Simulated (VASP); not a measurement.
# Si3N4 (P6_3/m) in VASP: single point with PBEsol

Aim: the single point of Si3N4 with PBEsol.

Everything below comes from runs of VASP 6.6.1. Logs are shortened: lines on timing, memory, paths and dates and some standing lists are left out, and cuts for length are marked.

### Step 1. The cell of the first run

Symmetry: P6_3/m, No. 176, hexagonal system. The conventional cell has a = 7.625 Å, b = 7.625 Å, c = 2.910 Å, α = 90.00°, β = 90.00°, γ = 120.00°. Si (site symmetry m) has 4 N at 1.73 to 1.74 Å within 2.3 Å. Within 2.3 Å of N (site symmetry -6) lie 3 Si at 1.73 Å. Within 2.3 Å of N (site symmetry m) lie 3 Si at 1.74 Å.

### Step 2. Single point, PBEsol

File INCAR:

```
SYSTEM = Si3N4
PREC     = Accurate       ! precision mode
ENCUT    = 600            ! plane-wave cutoff, eV
EDIFF    = 1E-6           ! SCF threshold, eV
ISMEAR   = -1             ! smearing method
SIGMA    = 0.05           ! smearing width, eV
LREAL    = Auto         
LASPH    = .TRUE.         ! aspherical terms in the spheres
NELM     = 120            ! most SCF steps
ALGO     = Normal         ! electronic algorithm
ISIF     = 2              ! what is computed and relaxed
LWAVE    = .FALSE.        ! write WAVECAR
LCHARG   = .FALSE.        ! write CHGCAR
GGA      = PS             ! functional
NBANDS   = 123            ! bands
ISYM     = 0            
GGA_COMPAT= .FALSE.
```

File KPOINTS:

```
Automatic mesh
0
Gamma
  1 1 1
  0.25 0.25 0.25
```

File POSCAR:

```
Si3N4
1.0
    7.6247150000      0.0000000000      0.0000000000
   -3.8123570000      6.6031970000      0.0000000000
    0.0000000000      0.0000000000      8.7312990000
Si N
18 24
Direct
    0.1739470000      0.7675680000      0.0833330000
    0.1739470000      0.7675680000      0.4166670000
    0.1739470000      0.7675680000      0.7500000000
    0.2324320000      0.4063800000      0.0833330000
    0.2324320000      0.4063800000      0.4166670000
    0.2324320000      0.4063800000      0.7500000000
    0.5936200000      0.8260530000      0.0833330000
    0.5936200000      0.8260530000      0.4166670000
    0.5936200000      0.8260530000      0.7500000000
    0.8260530000      0.2324320000      0.2500000000
    0.8260530000      0.2324320000      0.5833330000
    0.8260530000      0.2324320000      0.9166670000
    0.7675680000      0.5936200000      0.2500000000
    0.7675680000      0.5936200000      0.5833330000
    0.7675680000      0.5936200000      0.9166670000
    0.4063800000      0.1739470000      0.2500000000
    0.4063800000      0.1739470000      0.5833330000
    0.4063800000      0.1739470000      0.9166670000
    0.3333330000      0.6666670000      0.0833330000
    0.3333330000      0.6666670000      0.4166670000
    0.3333330000      0.6666670000      0.7500000000
    0.6666670000      0.3333330000      0.2500000000
    0.6666670000      0.3333330000      0.5833330000
    0.6666670000      0.3333330000      0.9166670000
    0.3300000000      0.0296180000      0.0833330000
    0.3300000000      0.0296180000      0.4166670000
    0.3300000000      0.0296180000      0.7500000000
    0.9703820000      0.3003820000      0.0833330000
    0.9703820000      0.3003820000      0.4166670000
    0.9703820000      0.3003820000      0.7500000000
    0.6996180000      0.6700000000      0.0833330000
    0.6996180000      0.6700000000      0.4166670000
    0.6996180000      0.6700000000      0.7500000000
    0.6700000000      0.9703820000      0.2500000000
    0.6700000000      0.9703820000      0.5833330000
    0.6700000000      0.9703820000      0.9166670000
    0.0296180000      0.6996180000      0.2500000000
    0.0296180000      0.6996180000      0.5833330000
    0.0296180000      0.6996180000      0.9166670000
    0.3003820000      0.3300000000      0.2500000000
    0.3003820000      0.3300000000      0.5833330000
    0.3003820000      0.3300000000      0.9166670000
```

Potentials or basis: VASP PAW PBE potentials, release 64 (Si, N).

Command:

```bash
> cat potpaw_PBE.64/Si/POTCAR potpaw_PBE.64/N/POTCAR > POTCAR
> mpirun -np 1 vasp_std > vasp.out
```

OUTCAR:

```text
SYSTEM = Si3N4
   PREC = Accurate
   ENCUT = 600
   EDIFF = 1E-6
   ISMEAR = -1
   LREAL = Auto
   LASPH = .TRUE.
   NELM = 120
   ISIF = 2
   GGA = PS
   ISYM = 0

 ion  position               nearest neighbor table
   1  0.174  0.768  0.083-  19 1.73  39 1.74  37 1.74  25 1.74   3 2.91   2 2.91   4 3.00   7 3.00
                            15 3.06  18 3.06  13 3.06  16 3.06
   2  0.174  0.768  0.417-  20 1.73  38 1.74  37 1.74  26 1.74   3 2.91   1 2.91   5 3.00   8 3.00
                            14 3.06  17 3.06  13 3.06  16 3.06
   3  0.174  0.768  0.750-  21 1.73  38 1.74  39 1.74  27 1.74   1 2.91   2 2.91   6 3.00   9 3.00
                            14 3.06  15 3.06  17 3.06  18 3.06
   4  0.232  0.406  0.083-  19 1.73  42 1.74  40 1.74  28 1.74   6 2.91   5 2.91   1 3.00   7 3.00
                            12 3.06  10 3.06  18 3.06  16 3.06
   5  0.232  0.406  0.417-  20 1.73  41 1.74  40 1.74  29 1.74   6 2.91   4 2.91   2 3.00   8 3.00
                            11 3.06  10 3.06  17 3.06  16 3.06
   6  0.232  0.406  0.750-  21 1.73  41 1.74  42 1.74  30 1.74   4 2.91   5 2.91   3 3.00   9 3.00
                            11 3.06  12 3.06  17 3.06  18 3.06
   7  0.594  0.826  0.083-  19 1.73  36 1.74  34 1.74  31 1.74   9 2.91   8 2.91   1 3.00   4 3.00
                            12 3.06  10 3.06  15 3.06  13 3.06
   8  0.594  0.826  0.417-  20 1.73  35 1.74  34 1.74  32 1.74   9 2.91   7 2.91   2 3.00   5 3.00
                            11 3.06  10 3.06  14 3.06  13 3.06
   9  0.594  0.826  0.750-  21 1.73  35 1.74  36 1.74  33 1.74   7 2.91   8 2.91   3 3.00   6 3.00
[... 41 lines left out ...]
  41  0.300  0.330  0.583-   5 1.74   6 1.74  17 1.74
  42  0.300  0.330  0.917-   4 1.74   6 1.74  18 1.74

IMPORTANT INFORMATION: All symmetrisations will be switched off!
NOSYMM: (Re-)initialisation of all symmetry stuff for point group C_1.

----------------------------------------------------------------------------------------

                                     Primitive cell

  volume of cell :     439.5990

  direct lattice vectors                    reciprocal lattice vectors
     7.624715000  0.000000000  0.000000000     0.131152443  0.075720887  0.000000000
    -3.812357000  6.603197000  0.000000000     0.000000000  0.151441794  0.000000000
     0.000000000  0.000000000  8.731299000     0.000000000  0.000000000  0.114530495

  length of vectors
     7.624715000  7.624714848  8.731299000     0.151441791  0.151441794  0.114530495

  position of ions in fractional coordinates (direct lattice)
     0.173947000  0.767568000  0.083333000
     0.173947000  0.767568000  0.416667000
     0.173947000  0.767568000  0.750000000
     0.232432000  0.406380000  0.083333000
     0.232432000  0.406380000  0.416667000
     0.232432000  0.406380000  0.750000000
[... 34 lines left out ...]
     0.300382000  0.330000000  0.583333000
     0.300382000  0.330000000  0.916667000

  ion indices of the primitive-cell ions
[... 108 lines left out ...]
   NUPDOWN=      -1.0000    fix difference up-down
   EMIN   =  10.00;   EMAX   =-10.00  energy-range for DOS
   EFERMI =   0.00;   METHOD = LEGACY
   ISMEAR =    -1;   SIGMA  =   0.05  broadening in eV -4-tet -1-fermi 0-gaus
   EFERMI_NEDOS =   21; number of points for ismear=-14 and -15
   IALGO  =     38    algorithm
   IMIX   =      4    mixing-type and parameters
     AMIX     =   0.40;   BMIX     =  1.00
     AMIX_MAG =   1.60;   BMIX_MAG =  1.00
  volume/ion in A,a.u.               =      10.47        70.63
  Fermi-wavevector in a.u.,A,eV,Ry     =   1.242099  2.347227 20.991215  1.542811
  Thomas-Fermi vector in A             =   2.376468
   LORBIT       =      0    0 simple, 1 ext, 2 COOP (PROOUT), +10 PAW based schemes
   GGA     = PS    functional components
   LHFCALC =     F    Hartree Fock is set to
   AEXX    =    0.0000 exact exchange contribution
   IVDW    =     0    specifies the selected vdW correction
   LEPSILON=     F    determine dielectric tensor
   LRPA    =     F    only Hartree local field effects (RPA)
 non-spin polarized calculation
  energy-cutoff  :      600.00
  volume of cell :      439.60
 maximum number of plane-waves:     14679
 NGX is ok and might be reduce to    64

 number of electron     192.0000008 magnetization

 Free energy of the ion-electron system (eV)
  ---------------------------------------------------
  ext. energy  EPLUGINS =         0.00000000
  ---------------------------------------------------
  free energy    TOTEN  =      -361.42041519 eV

  energy without entropy =     -361.42041519  energy(sigma->0) =     -361.42041519

 E-fermi :   7.4054     XC(G=0): -10.9944

 val. band max:        6.2058058513   @ k =   0.2500   0.2500   0.2500
 cond. band min:      11.3284969877   @ k =   0.5000  -0.2500   0.2500
 fundamental gap:      5.1226911364
 Fermi energy:         7.4053655526

 k-point     1 :       0.2500    0.2500    0.2500
  band No.  band energies     occupation
      1     -11.0783      2.00000
      2     -10.6096      2.00000
      3     -10.5073      2.00000
      4     -10.4567      2.00000
      5     -10.0227      2.00000
      6      -9.8921      2.00000
[... 655 lines left out ...]
    107      12.3862      0.00000
    108      12.4451      0.00000
 [bands above 108 left out]

------------------------ aborting loop because EDIFF is reached ----------------------------------------

  FORCE on cell =-STRESS in cart. coord.  units (eV):
  Direction    XX          YY          ZZ          XY          YZ          ZX
  --------------------------------------------------------------------------------------
  -------------------------------------------------------------------------------------
  Total        1.3815839      1.3824841     -1.1237657      0.0010535     -0.0000026     -0.0000014
  in kB        5.0353667      5.0386479     -4.0957140      0.0038396     -0.0000095     -0.0000049
  external PRESSURE =       1.9927669 kB  Pullay stress =       0.0000000 kB

 VOLUME and BASIS-vectors are now :
 -----------------------------------------------------------------------------
  energy-cutoff  :      600.00
  volume of cell :      439.60
      direct lattice vectors                 reciprocal lattice vectors
     7.624715000  0.000000000  0.000000000     0.131152443  0.075720887  0.000000000
    -3.812357000  6.603197000  0.000000000     0.000000000  0.151441794  0.000000000
     0.000000000  0.000000000  8.731299000     0.000000000  0.000000000  0.114530495

 POSITION                                       TOTAL-FORCE (eV/Angst)
 -----------------------------------------------------------------------------------
     -1.59995      5.06840      0.72761         0.011726     -0.023521     -0.003437
     -1.59995      5.06840      3.63804         0.011736     -0.023526      0.003425
     -1.59995      5.06840      6.54847         0.008891     -0.027294      0.000011
      0.22296      2.68341      0.72761         0.014697      0.021827     -0.003450
      0.22296      2.68341      3.63804         0.014661      0.021819      0.003441
      0.22296      2.68341      6.54847         0.019374      0.021247      0.000009
[... 34 lines left out ...]
      1.03225      2.17906      5.09325         0.018183     -0.005409      0.000502
      1.03225      2.17906      8.00369         0.018194     -0.005411     -0.000501
 -----------------------------------------------------------------------------------
    total drift:                                0.000073     -0.000081      0.000001

  FREE ENERGIE OF THE ION-ELECTRON SYSTEM (eV)
  ---------------------------------------------------
  free  energy   TOTEN  =      -361.4204151880 eV

  energy  without entropy=     -361.4204151879  energy(sigma->0) =     -361.42041519
```

Wall time 14 min (1 thread of Intel Xeon 8481C, shared host); peak memory 0.72 GiB.

Results:

```
Free energy            : -361.4204 eV
Pressure               : 0.2 GPa
Largest force          : 0.029 eV/Å
Band gap on the k mesh : 5.12 eV
```

Forces in eV/Å, atoms in the order of the input:
```
Si   0.012 -0.024 -0.003
Si   0.012 -0.024  0.003
Si   0.009 -0.027  0.000
Si   0.015  0.022 -0.003
Si   0.015  0.022  0.003
Si   0.019  0.021  0.000
Si  -0.026  0.001 -0.003
Si  -0.026  0.001  0.003
Si  -0.028  0.006  0.000
Si  -0.009  0.027  0.000
Si  -0.012  0.023 -0.003
Si  -0.012  0.024  0.003
Si  -0.019 -0.021  0.000
Si  -0.015 -0.022 -0.003
Si  -0.015 -0.022  0.003
Si   0.028 -0.006  0.000
Si   0.026 -0.001 -0.003
Si   0.026 -0.001  0.003
N    0.000  0.000  0.000
N    0.000  0.000  0.000
N    0.000  0.000  0.000
N    0.000  0.000  0.000
N    0.000  0.000  0.000
N    0.000  0.000  0.000
N    0.004 -0.018  0.000
N    0.004 -0.018  0.000
N    0.005 -0.018  0.000
N    0.014  0.013  0.000
N    0.014  0.013  0.000
N    0.014  0.013  0.000
N   -0.018  0.005  0.001
N   -0.018  0.005  0.000
N   -0.018  0.005  0.000
N   -0.005  0.018  0.000
N   -0.004  0.018  0.000
N   -0.004  0.018 -0.001
N   -0.014 -0.013  0.000
N   -0.014 -0.013  0.000
N   -0.014 -0.013  0.000
N    0.018 -0.005  0.000
N    0.018 -0.005  0.001
N    0.018 -0.005 -0.001
```

Stress tensor (GPa, compression positive):
```
 0.50  0.00  0.00
 0.00  0.50  0.00
 0.00  0.00 -0.41
```

Caveat: the PAW data sets were made with another functional, which shifts forces and pressure a little; a shifted mesh leaves out Γ, where band edges can lie.
